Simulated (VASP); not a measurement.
# Hf4N (I4/mmm) in VASP: single point with PBE

Aim: the single point of Hf4N with PBE.

Everything below comes from runs of VASP 6.6.1. Logs are shortened: lines on timing, memory, paths and dates and some standing lists are left out, and cuts for length are marked.

**1. The cell of the first run**

It takes space group I4/mmm (No. 139, tetragonal). Conventional cell: a = 4.490 Å, b = 4.490 Å, c = 9.202 Å, α = 90.00°, β = 90.00°, γ = 90.00°. Hf (site symmetry mmm) has 2 N at 2.24 Å within 3.0 Å. Within 2.9 Å of Hf (site symmetry 4mm) lie 1 N at 2.21 Å. Within 2.9 Å of N (site symmetry 4/mmm) lie 6 Hf at 2.21 to 2.24 Å.

The cell was generated, and may not be a known phase.

**2. Single point, PBE**

File INCAR:

```
PREC = Accurate ; ENCUT = 600
EDIFF = 1E-6 ; ISMEAR = 0
SIGMA = 0.2 ; LREAL = False
LASPH = True ; NELM = 120
ALGO = Normal ; ISIF = 2
LWAVE = False ; LCHARG = False
GGA = PE ; NBANDS = 30
GGA_COMPAT = False
```

File KPOINTS:

```
regular mesh
0
Gamma
  5 5 5
```

File POSCAR:

```
Hf4N
1.0
   -2.2449726453      2.2449726453      4.6008791692
    2.2449726453     -2.2449726453      4.6008791692
    2.2449726453      2.2449726453     -4.6008791692
Hf N
4 1
Direct
    0.5000000000      0.0000000000      0.5000000000
    0.0000000000      0.5000000000      0.5000000000
    0.2406376173      0.2406376173      0.0000000000
    0.7593623827      0.7593623827      0.0000000000
    0.0000000000      0.0000000000      0.0000000000
```

Potentials or basis: VASP PAW PBE potentials, release 64 (Hf_pv, N).

Started as:

```sh
> cat potpaw_PBE.64/Hf_pv/POTCAR potpaw_PBE.64/N/POTCAR > POTCAR
> mpirun -np 1 vasp_std > vasp.out
```

OUTCAR:

```text
PREC = Accurate
   ENCUT = 600
   EDIFF = 1E-6
   ISMEAR = 0
   LREAL = False
   LASPH = True
   NELM = 120
   ISIF = 2
   GGA = PE

 ion  position               nearest neighbor table
   1  0.500  0.000  0.500-   5 2.24   5 2.24   3 3.15   3 3.15   4 3.15   4 3.15   2 3.17   2 3.17
                             2 3.17   2 3.17   4 3.28   4 3.28   3 3.28   3 3.28
   2  0.000  0.500  0.500-   5 2.24   5 2.24   3 3.15   3 3.15   4 3.15   4 3.15   1 3.17   1 3.17
                             1 3.17   1 3.17   4 3.28   3 3.28   3 3.28   4 3.28
   3  0.241  0.241  0.000-   5 2.21   2 3.15   1 3.15   2 3.15   1 3.15   4 3.18   4 3.18   4 3.18
                             4 3.18   2 3.28   2 3.28   1 3.28   1 3.28
   4  0.759  0.759  0.000-   5 2.21   2 3.15   1 3.15   1 3.15   2 3.15   3 3.18   3 3.18   3 3.18
                             3 3.18   1 3.28   1 3.28   2 3.28   2 3.28
   5  0.000  0.000  0.000-   3 2.21   4 2.21   1 2.24   2 2.24   2 2.24   1 2.24

  LATTYP: Found a body centered tetragonal cell.
 ALAT       =     4.4899452906
 C/A-ratio  =     2.0494143565

  Lattice vectors:

 A1 = (  -2.2449726453,   2.2449726453,   4.6008791692)
 A2 = (   2.2449726453,  -2.2449726453,   4.6008791692)
 A3 = (   2.2449726453,   2.2449726453,  -4.6008791692)

Analysis of symmetry for initial positions (statically):
=====================================================================
 Subroutine PRICEL returns:
 Original cell was already a primitive cell.

 Routine SETGRP: Setting up the symmetry group for a
 body centered tetragonal supercell.

 Subroutine GETGRP returns: Found 16 space group operations
 (whereof 16 operations were pure point group operations)
 out of a pool of 16 trial point group operations.

The static configuration has the point symmetry D_4h.

Analysis of symmetry for dynamics (positions and initial velocities):
=====================================================================
 Subroutine PRICEL returns:
 Original cell was already a primitive cell.

 Routine SETGRP: Setting up the symmetry group for a
 body centered tetragonal supercell.

 Subroutine GETGRP returns: Found 16 space group operations
 (whereof 16 operations were pure point group operations)
 out of a pool of 16 trial point group operations.

The dynamic configuration has the point symmetry D_4h.

 Subroutine INISYM returns: Found 16 space group operations
 (whereof 16 operations are pure point group operations),
 and found     1 'primitive' translations

----------------------------------------------------------------------------------------

                                     Primitive cell

  volume of cell :      92.7519

  direct lattice vectors                    reciprocal lattice vectors
    -2.244972645  2.244972645  4.600879169     0.000000000  0.222719863  0.108674882
     2.244972645 -2.244972645  4.600879169     0.222719863  0.000000000  0.108674882
     2.244972645  2.244972645 -4.600879169     0.222719863  0.222719863  0.000000000

  length of vectors
     5.589981528  5.589981528  5.589981528     0.247819223  0.247819223  0.314973451

  position of ions in fractional coordinates (direct lattice)
     0.500000000  0.000000000  0.500000000
     0.000000000  0.500000000  0.500000000
     0.240637617  0.240637617  0.000000000
     0.759362383  0.759362383  0.000000000
     0.000000000  0.000000000  0.000000000

  ion indices of the primitive-cell ions
   primitive index   ion index
                 1           1
                 2           2
                 3           3
                 4           4
                 5           5

----------------------------------------------------------------------------------------

 KPOINTS: regular mesh

Automatic generation of k-mesh.
 Grid dimensions read from file:
 generate k-points for:    5    5    5

 Generating k-lattice:

  Cartesian coordinates                     Fractional coordinates (reciprocal lattice)
     0.000000000  0.044543973  0.021734976     0.200000000 -0.000000000  0.000000000
     0.044543973  0.000000000  0.021734976    -0.000000000  0.200000000  0.000000000
     0.044543973  0.044543973  0.000000000     0.000000000  0.000000000  0.200000000

  Length of vectors
     0.049563845  0.049563845  0.062994690

  Shift w.r.t. Gamma in fractional coordinates (k-lattice)
     0.000000000  0.000000000  0.000000000

 Subroutine IBZKPT returns following result:
 ===========================================

 Found     18 irreducible k-points:

 Following reciprocal coordinates:
            Coordinates               Weight
  0.000000  0.000000  0.000000      1.000000
  0.200000 -0.000000  0.000000      8.000000
  0.400000  0.000000 -0.000000      8.000000
  0.200000  0.200000  0.000000      8.000000
  0.400000  0.200000  0.000000     16.000000
 -0.400000  0.200000  0.000000     16.000000
[... 10 lines left out ...]
 -0.400000  0.400000  0.400000      4.000000
 -0.400000 -0.400000  0.400000      2.000000
   k-points           NKPTS =     18   k-points in BZ     NKDIM =     18   number of bands    NBANDS=     30
   number of dos      NEDOS =    301   number of ions     NIONS =      5
   total plane-waves  NPLWV = 110592
   dimension x,y,z NGX =    48 NGY =   48 NGZ =   48
   dimension x,y,z NGXF=    96 NGYF=   96 NGZF=   96
   ions per type =               4   1
   NGX,Y,Z   is equivalent  to a cutoff of  14.28, 14.28, 14.28 a.u.
   NGXF,Y,Z  is equivalent  to a cutoff of  28.55, 28.55, 28.55 a.u.
 SYSTEM =  unknown system
   PREC   = accura    normal or accurate (medium, high low for compatibility)
   ISTART =      0    job   : 0-new  1-cont  2-samecut
   ICHARG =      2    charge: 1-file 2-atom 10-const
   ISPIN  =      1    spin polarized calculation?
   LNONCOLLINEAR =      F non collinear calculations
   LSORBIT =      F    spin-orbit coupling
   LASPH  =      T    aspherical Exc in radial PAW
   ENCUT  =  600.0 eV  44.10 Ry    6.64 a.u.  11.16 11.16 11.16*2*pi/ulx,y,z
   NELM   =    120;   NELMIN=  2; NELMDL= -5     # of ELM steps
   EDIFF  = 0.1E-05   stopping-criterion for ELM
   LREAL  =      F    real-space projection
   EDIFFG = 0.1E-04   stopping-criterion for IOM
   NSW    =      0    number of steps for IOM
   IBRION =     -1    ionic relax: 0-MD 1-quasi-New 2-CG
   NFREE  =      0    steps in history (QN), initial steepest desc. (CG)
   ISIF   =      2    stress and relaxation
   ISYM   =      2    0-nonsym 1-usesym 2-fastsym
   POTIM  = 0.5000    time-step for ionic-motion
   TEBEG  =    0.0;   TEEND  =   0.0 temperature during run
   PSTRESS=    0.0 pullay stress
   NELECT =      45.0000    total number of electrons
   NUPDOWN=      -1.0000    fix difference up-down
   EMIN   =  10.00;   EMAX   =-10.00  energy-range for DOS
   EFERMI =   0.00;   METHOD = LEGACY
   ISMEAR =     0;   SIGMA  =   0.20  broadening in eV -4-tet -1-fermi 0-gaus
   EFERMI_NEDOS =   21; number of points for ismear=-14 and -15
   IALGO  =     38    algorithm
   IMIX   =      4    mixing-type and parameters
     AMIX     =   0.40;   BMIX     =  1.00
     AMIX_MAG =   1.60;   BMIX_MAG =  1.00
  volume/ion in A,a.u.               =      18.55       125.18
  Fermi-wavevector in a.u.,A,eV,Ry     =   1.286386  2.430917 22.514776  1.654789
  Thomas-Fermi vector in A             =   2.418464
   LORBIT       =      0    0 simple, 1 ext, 2 COOP (PROOUT), +10 PAW based schemes
   GGA     = PE    functional components
   LHFCALC =     F    Hartree Fock is set to
   AEXX    =    0.0000 exact exchange contribution
   IVDW    =     0    specifies the selected vdW correction
   LEPSILON=     F    determine dielectric tensor
   LRPA    =     F    only Hartree local field effects (RPA)
 non-spin polarized calculation
 Gauss-broadening in eV      SIGMA  =   0.20
  energy-cutoff  :      600.00
  volume of cell :       92.75
 maximum number of plane-waves:      3106
 NGX is ok and might be reduce to    48
   NGX = 23   NGY = 23   NGZ = 23

 number of electron      44.9999999 magnetization

 Free energy of the ion-electron system (eV)
  ---------------------------------------------------
  ext. energy  EPLUGINS =         0.00000000
  ---------------------------------------------------
  free energy    TOTEN  =       -51.74399628 eV

  energy without entropy =      -51.66408598  energy(sigma->0) =      -51.70404113

 E-fermi :   5.0839     XC(G=0): -11.5144

 val. band max:        5.0744249205   @ k =   0.2000   0.2000   0.2000
 cond. band min:       5.0902592290   @ k =  -0.2000   0.2000   0.0000
 fundamental gap:      0.0158343085
 Fermi energy:         5.0838701581

 k-point     1 :       0.0000    0.0000    0.0000
  band No.  band energies     occupation
      1     -25.6493      2.00000
      2     -25.5519      2.00000
      3     -25.5519      2.00000
      4     -25.3522      2.00000
      5     -25.3522      2.00000
      6     -25.2614      2.00000
[... 22 lines left out ...]
     29       7.3462      0.00000
     30       8.7745      0.00000

 k-point     2 :       0.2000   -0.0000    0.0000
  band No.  band energies     occupation
      1     -25.6059      2.00000
      2     -25.5852      2.00000
      3     -25.5341      2.00000
      4     -25.4055      2.00000
      5     -25.3005      2.00000
      6     -25.2533      2.00000
[... 22 lines left out ...]
     29       8.1839      0.00000
     30       8.8510      0.00000

 k-point     3 :       0.4000    0.0000   -0.0000
  band No.  band energies     occupation
      1     -25.5987      2.00000
      2     -25.5008      2.00000
      3     -25.4766      2.00000
      4     -25.4364      2.00000
      5     -25.3393      2.00000
      6     -25.3240      2.00000
[... 484 lines left out ...]
     29       9.2987      0.00000
     30       9.3447      0.00000

 k-point    18 :      -0.4000   -0.4000    0.4000
  band No.  band energies     occupation
      1     -25.6669      2.00000
      2     -25.6669      2.00000
      3     -25.4414      2.00000
      4     -25.2545      2.00000
      5     -25.2297      2.00000
      6     -25.2283      2.00000
[... 22 lines left out ...]
     29       8.8498      0.00000
     30       9.4854      0.00000

------------------------ aborting loop because EDIFF is reached ----------------------------------------

  FORCE on cell =-STRESS in cart. coord.  units (eV):
  Direction    XX          YY          ZZ          XY          YZ          ZX
  --------------------------------------------------------------------------------------
  -------------------------------------------------------------------------------------
  Total       -0.3396839     -0.3396839     -0.3014588      0.0000000      0.0000000      0.0000000
  in kB       -5.8676295     -5.8676295     -5.2073356      0.0000000      0.0000000      0.0000000
  external PRESSURE =      -5.6475315 kB  Pullay stress =       0.0000000 kB

 VOLUME and BASIS-vectors are now :
 -----------------------------------------------------------------------------
  energy-cutoff  :      600.00
  volume of cell :       92.75
      direct lattice vectors                 reciprocal lattice vectors
    -2.244972645  2.244972645  4.600879169     0.000000000  0.222719863  0.108674882
     2.244972645 -2.244972645  4.600879169     0.222719863  0.000000000  0.108674882
     2.244972645  2.244972645 -4.600879169     0.222719863  0.222719863  0.000000000

 POSITION                                       TOTAL-FORCE (eV/Angst)
 -----------------------------------------------------------------------------------
      0.00000      2.24497      0.00000         0.000000      0.000000     -0.000000
      2.24497      0.00000      0.00000         0.000000      0.000000     -0.000000
      0.00000      0.00000      2.21429         0.000000      0.000000      0.000804
      0.00000      0.00000      6.98747        -0.000000     -0.000000     -0.000804
      0.00000      0.00000      0.00000         0.000000      0.000000     -0.000000
 -----------------------------------------------------------------------------------
    total drift:                                0.000000      0.000000     -0.000000

  FREE ENERGIE OF THE ION-ELECTRON SYSTEM (eV)
  ---------------------------------------------------
  free  energy   TOTEN  =       -51.7439962837 eV

  energy  without entropy=      -51.6640859818  energy(sigma->0) =      -51.70404113
```

Wall time 2.9 min (1 thread of AMD EPYC (Zen 3), shared host); peak memory 0.31 GiB.

What came out:

```yaml
Free_energy: -51.7440 eV
Pressure: -0.6 GPa
Band_gap_on_the_k_mesh: zero (an odd number of electrons rules out a gap without spin polarisation)
```

Caveat: spin-orbit coupling is left out, which moves the levels of the heavy elements.
